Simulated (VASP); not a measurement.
Set up this calculation in VASP 6.6.1, as the native input.

* Task: single point
* Functional: PBE
* Potentials or basis: VASP PAW PBE potentials, release 64 (Al, Ga_d)
* Cutoff: 520 eV
* k mesh: 12 × 12 × 16
* Occupations: gaussian, width 0.1 eV
* Spin: no spin polarisation
* Dipole correction: no
* Further INCAR settings: ALGO = Fast; EDIFF = 1e-07; NBANDS = 22

The structure of AlGa2 lies in POSCAR:

```
AlGa2
1.0
    4.7537098954      0.0000000000      0.0000000000
   -2.3768549477      4.1168335317      0.0000000000
    0.0000000000      0.0000000000      2.8081665938
Al Ga
1 2
Direct
    0.0000000000      0.0000000000      0.0000000000
    0.3333333333      0.6666666667      0.3878853135
    0.6666666667      0.3333333333      0.6121146865
```

The cell was generated, and may not be a known phase.

One way to write it, as run:

INCAR

```
PREC = Accurate ; ENCUT = 520
EDIFF = 1E-7 ; ISMEAR = 0
SIGMA = 0.1 ; LREAL = False
LASPH = True ; NELM = 80
ALGO = Fast ; ISIF = 2
LWAVE = False ; LCHARG = False
GGA = PE ; NBANDS = 22
```

KPOINTS

```
regular mesh
0
Gamma
  12 12 16
```

Potentials or basis: VASP PAW PBE potentials, release 64 (Al, Ga_d).

Run with:

```bash
$ cat potpaw_PBE.64/Al/POTCAR potpaw_PBE.64/Ga_d/POTCAR > POTCAR
$ mpirun -np 1 vasp_std > vasp.out
```

Results of the run:

```json
{
 "Pressure": "0.1 GPa",
 "Largest force": "0.004 eV/Å",
 "Band gap on the k mesh": "zero (an odd number of electrons rules out a gap without spin polarisation)"
}
```

Wall time 10 min on 1 thread of AMD EPYC 9755 128-Core Processor, on a shared host, peak memory 0.34 GiB.
